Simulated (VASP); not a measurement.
# Au in VASP: relaxation of the atoms with PBE

Aim: the relaxation of the atoms of Au with PBE.

Program: VASP 6.6.1. These are calculated values, not measurements. Logs are shortened: lines on timing, memory, paths and dates and some standing lists are left out, and cuts for length are marked.

**1. The cell of the first run**

The cell holds a slab with vacuum, 5 atoms: a = 2.940 Å, b = 2.940 Å, c = 21.316 Å, α = 90.00°, β = 90.00°, γ = 90.00°.

**2. Relaxation of the atoms, PBE**

INCAR

```
PREC     = Accurate       # precision mode
ENCUT    = 520            # plane-wave cutoff, eV
EDIFF    = 1E-7           # SCF threshold, eV
ISMEAR   = -1             # smearing method
SIGMA    = 0.05           # smearing width, eV
LREAL    = F              # projectors in reciprocal space
LASPH    = T              # aspherical terms in the spheres
NELM     = 100            # most SCF steps
ALGO     = Normal         # electronic algorithm
ISIF     = 2              # what is computed and relaxed
LWAVE    = F              # write WAVECAR
LCHARG   = F              # write CHGCAR
LDIPOL   = T            
IDIPOL   = 3            
DIPOL    = 0.5 0.5 0.500
GGA      = PE             # functional
IBRION   = 2              # ionic algorithm
NSW      = 60             # ionic steps
EDIFFG   = -0.01          # ionic threshold
KPAR     = 2
```

KPOINTS

```
Automatic mesh
0
Gamma
  12 12 1
```

POSCAR

```
Au
1.0
    2.9400990585      0.0000000000      0.0000000000
    0.0000000000      2.9400990585      0.0000000000
    0.0000000000      0.0000000000     21.3159000000
Au
5
Direct
    0.0000000000      0.0000000000      0.3049377245
    0.5000000000      0.5000000000      0.4024688619
    0.0000000000      0.0000000000      0.5000000000
    0.5000000000      0.5000000000      0.5975311381
    0.0000000000      0.0000000000      0.6950622755
```

Potentials or basis: VASP PAW PBE potentials, release 64 (Au).

Started as:

```
> cat potpaw_PBE.64/Au/POTCAR > POTCAR
> mpirun -np 2 vasp_std > vasp.out
```

OUTCAR:

```text
PREC = Accurate
   ENCUT = 520
   EDIFF = 1E-7
   ISMEAR = -1
   LREAL = F
   LASPH = T
   NELM = 100
   ISIF = 2
   GGA = PE
   IBRION = 2
   NSW = 60
   EDIFFG = -0.01

 ion  position               nearest neighbor table
   1  0.000  0.000  0.305-   2 2.94   2 2.94   2 2.94   2 2.94
   2  0.500  0.500  0.402-   1 2.94   1 2.94   1 2.94   1 2.94   3 2.94   3 2.94   3 2.94   3 2.94

   3  0.000  0.000  0.500-   2 2.94   4 2.94   2 2.94   4 2.94   2 2.94   4 2.94   2 2.94   4 2.94

   4  0.500  0.500  0.598-   5 2.94   5 2.94   5 2.94   5 2.94   3 2.94   3 2.94   3 2.94   3 2.94

   5  0.000  0.000  0.695-   4 2.94   4 2.94   4 2.94   4 2.94

  LATTYP: Found a simple tetragonal cell.
 ALAT       =     2.9400990585
 C/A-ratio  =     7.2500618435

  Lattice vectors:

 A1 = (   2.9400990585,   0.0000000000,   0.0000000000)
 A2 = (   0.0000000000,   2.9400990585,   0.0000000000)
 A3 = (   0.0000000000,   0.0000000000,  21.3159000000)

Analysis of symmetry for initial positions (statically):
=====================================================================
 Subroutine PRICEL returns:
 Original cell was already a primitive cell.

 Routine SETGRP: Setting up the symmetry group for a
 simple tetragonal supercell.

 Subroutine GETGRP returns: Found 16 space group operations
 (whereof 16 operations were pure point group operations)
 out of a pool of 16 trial point group operations.

The static configuration has the point symmetry D_4h.

Analysis of symmetry for dynamics (positions and initial velocities):
=====================================================================
 Subroutine PRICEL returns:
 Original cell was already a primitive cell.

 Routine SETGRP: Setting up the symmetry group for a
 simple tetragonal supercell.

 Subroutine GETGRP returns: Found 16 space group operations
 (whereof 16 operations were pure point group operations)
 out of a pool of 16 trial point group operations.

The dynamic configuration has the point symmetry D_4h.

 Subroutine INISYM returns: Found 16 space group operations
 (whereof 16 operations are pure point group operations),
 and found     1 'primitive' translations

----------------------------------------------------------------------------------------

                                     Primitive cell

  volume of cell :     184.2585

  direct lattice vectors                    reciprocal lattice vectors
     2.940099058  0.000000000  0.000000000     0.340124594  0.000000000  0.000000000
     0.000000000  2.940099058  0.000000000     0.000000000  0.340124594  0.000000000
     0.000000000  0.000000000 21.315900000     0.000000000  0.000000000  0.046913337

  length of vectors
     2.940099058  2.940099058 21.315900000     0.340124594  0.340124594  0.046913337

  position of ions in fractional coordinates (direct lattice)
     0.000000000  0.000000000  0.304937725
     0.500000000  0.500000000  0.402468862
     0.000000000  0.000000000  0.500000000
     0.500000000  0.500000000  0.597531138
     0.000000000  0.000000000  0.695062275

  ion indices of the primitive-cell ions
   primitive index   ion index
                 1           1
                 2           2
                 3           3
                 4           4
                 5           5

----------------------------------------------------------------------------------------

 KPOINTS: Automatic mesh

Automatic generation of k-mesh.
 Grid dimensions read from file:
 generate k-points for:   12   12    1

 Generating k-lattice:

  Cartesian coordinates                     Fractional coordinates (reciprocal lattice)
     0.028343716  0.000000000  0.000000000     0.083333333  0.000000000  0.000000000
     0.000000000  0.028343716  0.000000000     0.000000000  0.083333333  0.000000000
     0.000000000  0.000000000  0.046913337     0.000000000  0.000000000  1.000000000

  Length of vectors
     0.028343716  0.028343716  0.046913337

  Shift w.r.t. Gamma in fractional coordinates (k-lattice)
     0.000000000  0.000000000  0.000000000

 Subroutine IBZKPT returns following result:
 ===========================================

 Found     28 irreducible k-points:

 Following reciprocal coordinates:
            Coordinates               Weight
  0.000000  0.000000  0.000000      1.000000
  0.083333  0.000000  0.000000      4.000000
  0.166667  0.000000  0.000000      4.000000
  0.250000  0.000000  0.000000      4.000000
  0.333333  0.000000  0.000000      4.000000
  0.416667  0.000000  0.000000      4.000000
[... 16 lines left out ...]
  0.333333  0.333333  0.000000      4.000000
  0.416667  0.333333  0.000000      8.000000
 [... further k-points ...]
   k-points           NKPTS =     28   k-points in BZ     NKDIM =     28   number of bands    NBANDS=     33
   number of dos      NEDOS =    301   number of ions     NIONS =      5
   total plane-waves  NPLWV =  92160
   dimension x,y,z NGX =    24 NGY =   24 NGZ =  160
   dimension x,y,z NGXF=    48 NGYF=   48 NGZF=  320
   ions per type =               5
   NGX,Y,Z   is equivalent  to a cutoff of  13.57, 13.57, 12.48 a.u.
   NGXF,Y,Z  is equivalent  to a cutoff of  27.14, 27.14, 24.96 a.u.
 SYSTEM =  unknown system
   PREC   = accura    normal or accurate (medium, high low for compatibility)
   ISTART =      0    job   : 0-new  1-cont  2-samecut
   ICHARG =      2    charge: 1-file 2-atom 10-const
   ISPIN  =      1    spin polarized calculation?
   LNONCOLLINEAR =      F non collinear calculations
   LSORBIT =      F    spin-orbit coupling
   LASPH  =      T    aspherical Exc in radial PAW
   ENCUT  =  520.0 eV  38.22 Ry    6.18 a.u.   5.47  5.47 39.63*2*pi/ulx,y,z
   NELM   =    100;   NELMIN=  2; NELMDL= -5     # of ELM steps
   EDIFF  = 0.1E-06   stopping-criterion for ELM
   LREAL  =      F    real-space projection
   EDIFFG = -.1E-01   stopping-criterion for IOM
   NSW    =     60    number of steps for IOM
   IBRION =      2    ionic relax: 0-MD 1-quasi-New 2-CG
   NFREE  =      1    steps in history (QN), initial steepest desc. (CG)
   ISIF   =      2    stress and relaxation
   ISYM   =      2    0-nonsym 1-usesym 2-fastsym
   POTIM  = 0.5000    time-step for ionic-motion
   TEBEG  =    0.0;   TEEND  =   0.0 temperature during run
   PSTRESS=    0.0 pullay stress
   NELECT =      55.0000    total number of electrons
   NUPDOWN=      -1.0000    fix difference up-down
   EMIN   =  10.00;   EMAX   =-10.00  energy-range for DOS
   EFERMI =   0.00;   METHOD = LEGACY
   ISMEAR =    -1;   SIGMA  =   0.05  broadening in eV -4-tet -1-fermi 0-gaus
   EFERMI_NEDOS =   21; number of points for ismear=-14 and -15
   IALGO  =     38    algorithm
   IMIX   =      4    mixing-type and parameters
     AMIX     =   0.40;   BMIX     =  1.00
     AMIX_MAG =   1.60;   BMIX_MAG =  1.00
  volume/ion in A,a.u.               =      36.85       248.69
  Fermi-wavevector in a.u.,A,eV,Ry     =   1.094090  2.067531 16.286633  1.197034
  Thomas-Fermi vector in A             =   2.230388
   LORBIT       =      0    0 simple, 1 ext, 2 COOP (PROOUT), +10 PAW based schemes
   GGA     = PE    functional components
   LHFCALC =     F    Hartree Fock is set to
   AEXX    =    0.0000 exact exchange contribution
   IVDW    =     0    specifies the selected vdW correction
   LEPSILON=     F    determine dielectric tensor
   LRPA    =     F    only Hartree local field effects (RPA)
 conjugate gradient relaxation of ions
 non-spin polarized calculation
  energy-cutoff  :      520.00
  volume of cell :      184.26
 maximum number of plane-waves:      5031
 NGX is ok and might be reduce to    24

--------------------------------------- Ionic step        1  -------------------------------------------

 number of electron      54.9999990 magnetization

 Free energy of the ion-electron system (eV)
  ---------------------------------------------------
  ext. energy  EPLUGINS =         0.00000000
  ---------------------------------------------------
  free energy    TOTEN  =       -15.16621399 eV

  energy without entropy =      -15.15556408  energy(sigma->0) =      -15.16088903

------------------------ aborting loop because EDIFF is reached ----------------------------------------

  FORCE on cell =-STRESS in cart. coord.  units (eV):
  Direction    XX          YY          ZZ          XY          YZ          ZX
  --------------------------------------------------------------------------------------
  -------------------------------------------------------------------------------------
  Total       -2.7398792     -2.7398792     -0.6256036      0.0000000      0.0000000      0.0000000
  in kB      -23.8239843    -23.8239843     -5.4397913      0.0000000      0.0000000      0.0000000
  external PRESSURE =     -17.6959200 kB  Pullay stress =       0.0000000 kB
[... 180 lines left out ...]
  energy  without entropy=      -15.1591454193  energy(sigma->0) =      -15.16439673

--------------------------------------- Ionic step        6  -------------------------------------------

 number of electron      54.9999992 magnetization

 dipolmoment           0.000000      0.000000      0.000000 electrons x Angstroem

------------------------ aborting loop because EDIFF is reached ----------------------------------------

  FORCE on cell =-STRESS in cart. coord.  units (eV):
  Direction    XX          YY          ZZ          XY          YZ          ZX
  --------------------------------------------------------------------------------------
  -------------------------------------------------------------------------------------
  Total       -2.4192686     -2.4192686     -0.2659544      0.0000000      0.0000000     -0.0000000
  in kB      -21.0361894    -21.0361894     -2.3125451      0.0000000      0.0000000     -0.0000000
  external PRESSURE =     -14.7949746 kB  Pullay stress =       0.0000000 kB
[... 24 lines left out ...]
  energy  without entropy=      -15.1595827068  energy(sigma->0) =      -15.16484487

--------------------------------------- Ionic step        7  -------------------------------------------

 number of electron      54.9999993 magnetization

 dipolmoment           0.000000      0.000000     -0.000000 electrons x Angstroem

 Free energy of the ion-electron system (eV)
  ---------------------------------------------------
  ext. energy  EPLUGINS =         0.00000000
  ---------------------------------------------------
  free energy    TOTEN  =       -15.17046078 eV

  energy without entropy =      -15.15985243  energy(sigma->0) =      -15.16515660

 E-fermi :   1.5692     XC(G=0):  -6.8231

 val. band max:        1.4637510346   @ k =   0.5000   0.0833   0.0000
 cond. band min:       1.6254585553   @ k =   0.3333   0.2500   0.0000
 fundamental gap:      0.1617075206
 Fermi energy:         1.5691926319

 k-point     1 :       0.0000    0.0000    0.0000
  band No.  band energies     occupation
      1      -7.3553      2.00000
      2      -6.3000      2.00000
      3      -5.0612      2.00000
      4      -4.6515      2.00000
      5      -4.5806      2.00000
      6      -4.4412      2.00000
[... 853 lines left out ...]
     32       6.5699      0.00000
     33       7.1992      0.00000

 [... further k-points ...]

------------------------ aborting loop because EDIFF is reached ----------------------------------------

 vacuum level on the upper side and lower side of the slab       (xc-potential included)        -0.132        -0.132

  FORCE on cell =-STRESS in cart. coord.  units (eV):
  Direction    XX          YY          ZZ          XY          YZ          ZX
  --------------------------------------------------------------------------------------
  -------------------------------------------------------------------------------------
  Total       -2.2355041     -2.2355041     -0.0505906      0.0000000      0.0000000      0.0000000
  in kB      -19.4383077    -19.4383077     -0.4398986      0.0000000      0.0000000      0.0000000
  external PRESSURE =     -13.1055046 kB  Pullay stress =       0.0000000 kB

 VOLUME and BASIS-vectors are now :
 -----------------------------------------------------------------------------
  energy-cutoff  :      520.00
  volume of cell :      184.26
      direct lattice vectors                 reciprocal lattice vectors
     2.940099058  0.000000000  0.000000000     0.340124594  0.000000000  0.000000000
     0.000000000  2.940099058  0.000000000     0.000000000  0.340124594  0.000000000
     0.000000000  0.000000000 21.315900000     0.000000000  0.000000000  0.046913337
[... 11 lines left out ...]
  FREE ENERGIE OF THE ION-ELECTRON SYSTEM (eV)
  ---------------------------------------------------
  free  energy   TOTEN  =       -15.1704607769 eV

  energy  without entropy=      -15.1598524285  energy(sigma->0) =      -15.16515660

 reached required accuracy - stopping structural energy minimisation

 vacuum level on the upper side and lower side of the slab         6.498         6.498
```

Wall time 4.8 min (2 MPI ranks of Intel Xeon Platinum 8559C (Emerald Rapids), shared host); peak memory 0.36 GiB.

What came out:

```yaml
Free_energy: -15.1705 eV
Energy_gained_by_relaxing: 0.8 meV/atom
Ionic_steps: 7
Band_gap_on_the_k_mesh: zero (an odd number of electrons rules out a gap without spin polarisation)
```

Step by step:
```csv
step,energy change (eV),largest force (eV/Å),pressure (GPa)
1,0.0000,0.1215,-1.77
2,-0.0020,0.0845,-1.70
3,-0.0032,0.0321,-1.60
4,-0.0032,0.0301,-1.59
5,-0.0034,0.0275,-1.56
6,-0.0039,0.0186,-1.48
7,-0.0042,0.0019,-1.31
```

Final structure:
```yaml
crystal:
  lattice:
    - [2.94010, 0.00000, 0.00000]
    - [0.00000, 2.94010, 0.00000]
    - [0.00000, 0.00000, 21.31590]
  atoms:
    - { symbol: Au, position: [0.00000, 0.00000, 0.30664] }
    - { symbol: Au, position: [0.50000, 0.50000, 0.40255] }
    - { symbol: Au, position: [0.00000, 0.00000, 0.50000] }
    - { symbol: Au, position: [0.50000, 0.50000, 0.59745] }
    - { symbol: Au, position: [0.00000, 0.00000, 0.69336] }
```

Caveat: spin-orbit coupling is left out, which moves the levels of the heavy elements.

The gap in the log of VASP goes by the Fermi energy; the results here count the filled bands.